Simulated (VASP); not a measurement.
# Si5Ge (P6/mmm) in VASP: a series of runs, part 2 of 2

VASP 6.6.1. The steps go on from the part before.

## (4) Single point, PBE

This run uses another cell than the first one, of 25.13 Å³/atom.

File INCAR:

```
SYSTEM = Si5Ge
PREC = Accurate ; ENCUT = 500
EDIFF = 1E-6 ; ISMEAR = 0
SIGMA = 0.2 ; LREAL = .False.
LASPH = .True. ; NELM = 120
ALGO = Normal ; ISIF = 2
LWAVE = .False. ; LCHARG = .False.
GGA = PE ; NBANDS = 26
GGA_COMPAT = .False.
```

File KPOINTS:

```
regular mesh
0
Gamma
  4 4 3
  0 0 0
```

File POSCAR:

```
Si5Ge
1.0
    4.7351618019      0.0000000000      0.0000000000
   -2.3675809009      4.1007704114      0.0000000000
    0.0000000000      0.0000000000      7.7660556716
Si Ge
5 1
Direct
    0.5000000000      0.0000000000      0.5000000000
    0.0000000000      0.5000000000      0.5000000000
    0.5000000000      0.5000000000      0.5000000000
    0.0000000000      0.0000000000      0.6864417291
    0.0000000000      0.0000000000      0.3135582709
    0.0000000000      0.0000000000      0.0000000000
```

Potentials or basis: VASP PAW PBE potentials, release 64 (Si, Ge_d).

Run with:

```
cat potpaw_PBE.64/Si/POTCAR potpaw_PBE.64/Ge_d/POTCAR > POTCAR
mpirun -np 1 vasp_std > vasp.out
```

OUTCAR:

```text
SYSTEM = Si5Ge
   PREC = Accurate
   ENCUT = 500
   EDIFF = 1E-6
   ISMEAR = 0
   LREAL = .False.
   LASPH = .True.
   NELM = 120
   ISIF = 2
   GGA = PE

 ion  position               nearest neighbor table
   1  0.500  0.000  0.500-   3 2.37   3 2.37   2 2.37   2 2.37   4 2.78   4 2.78   5 2.78   5 2.78

   2  0.000  0.500  0.500-   1 2.37   1 2.37   3 2.37   3 2.37   4 2.78   5 2.78   4 2.78   5 2.78

   3  0.500  0.500  0.500-   1 2.37   1 2.37   2 2.37   2 2.37   4 2.78   5 2.78   4 2.78   5 2.78

   4  0.000  0.000  0.686-   6 2.44   2 2.78   2 2.78   3 2.78   3 2.78   1 2.78   1 2.78   5 2.90

   5  0.000  0.000  0.314-   6 2.44   2 2.78   2 2.78   3 2.78   3 2.78   1 2.78   1 2.78   4 2.90

   6  0.000  0.000  0.000-   4 2.44   5 2.44

  LATTYP: Found a hexagonal cell.
 ALAT       =     4.7351618019
 C/A-ratio  =     1.6400824294

  Lattice vectors:

 A1 = (   4.7351618019,   0.0000000000,   0.0000000000)
 A2 = (  -2.3675809009,   4.1007704114,   0.0000000000)
[... 167 lines left out ...]

 E-fermi :   4.0190     XC(G=0):  -8.4597

 val. band max:        4.0142668741   @ k =   0.5000  -0.0000   0.3333
 cond. band min:       4.1366128766   @ k =   0.5000  -0.0000   0.0000
 fundamental gap:      0.1223460025
 Fermi energy:         4.0190423720

 k-point     1 :       0.0000    0.0000    0.0000
  band No.  band energies     occupation
      1     -20.7398      2.00000
      2     -20.7398      2.00000
      3     -20.6979      2.00000
      4     -20.6807      2.00000
      5     -20.6807      2.00000
      6      -9.5225      2.00000
[... 221 lines left out ...]
     25       7.5897      0.00000
     26       9.6268      0.00000

------------------------ aborting loop because EDIFF is reached ----------------------------------------

  FORCE on cell =-STRESS in cart. coord.  units (eV):
  Direction    XX          YY          ZZ          XY          YZ          ZX
  --------------------------------------------------------------------------------------
  -------------------------------------------------------------------------------------
  Total        0.3817542      0.3817542     -0.2600900      0.0000000      0.0000000      0.0000000
  in kB        4.0559600      4.0559600     -2.7633341      0.0000000      0.0000000      0.0000000
  external PRESSURE =       1.7828620 kB  Pullay stress =       0.0000000 kB

 VOLUME and BASIS-vectors are now :
 -----------------------------------------------------------------------------
  energy-cutoff  :      500.00
  volume of cell :      150.80
      direct lattice vectors                 reciprocal lattice vectors
     4.735161802  0.000000000  0.000000000     0.211186025  0.121928309  0.000000000
    -2.367580901  4.100770411  0.000000000     0.000000000  0.243856617  0.000000000
     0.000000000  0.000000000  7.766055672     0.000000000  0.000000000  0.128765495

 POSITION                                       TOTAL-FORCE (eV/Angst)
 -----------------------------------------------------------------------------------
      2.36758      0.00000      3.88303        -0.000000      0.000000      0.000000
     -1.18379      2.05039      3.88303        -0.000000      0.000000      0.000000
      1.18379      2.05039      3.88303        -0.000000      0.000000      0.000000
      0.00000      0.00000      5.33094        -0.000000      0.000000      0.008723
      0.00000      0.00000      2.43511         0.000000     -0.000000     -0.008723
      0.00000      0.00000      0.00000        -0.000000      0.000000      0.000000
 -----------------------------------------------------------------------------------
    total drift:                                0.000000     -0.000000      0.000000

  FREE ENERGIE OF THE ION-ELECTRON SYSTEM (eV)
  ---------------------------------------------------
  free  energy   TOTEN  =       -26.1742805965 eV

  energy  without entropy=      -26.1086951633  energy(sigma->0) =      -26.14148788
```

stdout:

```text
POSCAR found type information on POSCAR SiGe
 POSCAR found :  2 types and       6 ions
 scaLAPACK will be used
 LDA part: xc-table for (Slater+PW92), standard interpolation
 POSCAR, INCAR and KPOINTS ok, starting setup
 FFT: planning ... GRIDC
 FFT: planning ... GRID_SOFT
 FFT: planning ... GRID
 WAVECAR not read
 entering main loop
```

Run time: 38 s. Hardware: 1 thread of Intel Xeon 8259CL, shared host; peak memory 0.25 GiB.

Results:

```yaml
Free_energy: -26.1743 eV
Pressure: 0.2 GPa
Largest_force: 0.009 eV/Å
Band_gap_on_the_k_mesh: zero (bands 17 and 18 overlap by 0.64 eV)
```

Forces on the atoms (eV/Å):
```
Si   0.000  0.000  0.000
Si   0.000  0.000  0.000
Si   0.000  0.000  0.000
Si   0.000  0.000  0.009
Si   0.000  0.000 -0.009
Ge   0.000  0.000  0.000
```

Stress tensor (GPa, compression positive):
```
 0.41  0.00  0.00
 0.00  0.41  0.00
 0.00  0.00 -0.28
```

Levels at points of the mesh, in eV from the Fermi level:
| k point | band 14 | band 15 | band 16 | band 17 | band 18 | band 19 | band 20 | band 21 |
| --- | --- | --- | --- | --- | --- | --- | --- | --- |
| (0.00, 0.00, 0.00) | -4.41 | -2.91 | -0.37 | -0.20 | -0.20 | 0.63 | 0.63 | 1.76 |
| (0.50, 0.00, 0.00) | -1.61 | -1.36 | -0.69 | 0.12 | 0.35 | 0.47 | 0.52 | 1.45 |

Caveat: the k points lie up to 0.38 Å⁻¹ apart, too coarse for converged energies and pressures of a metal; semilocal functionals underestimate gaps, and a narrow one can read as zero.

## (5) Overview

```tsv
cell	k mesh	gap on the mesh (eV)	pressure (GPa)
a = 4.553, b = 4.553, c = 5.174 Å, angles 90.0, 90.0, 120.0°, 6 atoms, atomic positions A	4 × 4 × 3	none	0.1
a = 4.965, b = 4.965, c = 4.657 Å, angles 90.0, 90.0, 120.0°, 6 atoms, atomic positions B	4 × 4 × 4	none	-0.1
a = 4.735, b = 4.735, c = 7.766 Å, angles 90.0, 90.0, 120.0°, 6 atoms, atomic positions C	4 × 4 × 3	none	0.2
```

Alike in all rows: task single point; level PBE; potentials or basis VASP PAW PBE potentials, release 64 (Si, Ge_d); no spin polarisation; cutoff (eV) 500; smearing gaussian 0.2 eV.

Caveats: all runs use coarse meshes; semilocal functionals underestimate gaps, and a narrow one can read as zero (at least some runs).

Absolute energies hang on the potentials; compare differences alone.

The gap in the log of VASP goes by the Fermi energy; the results here count the filled bands.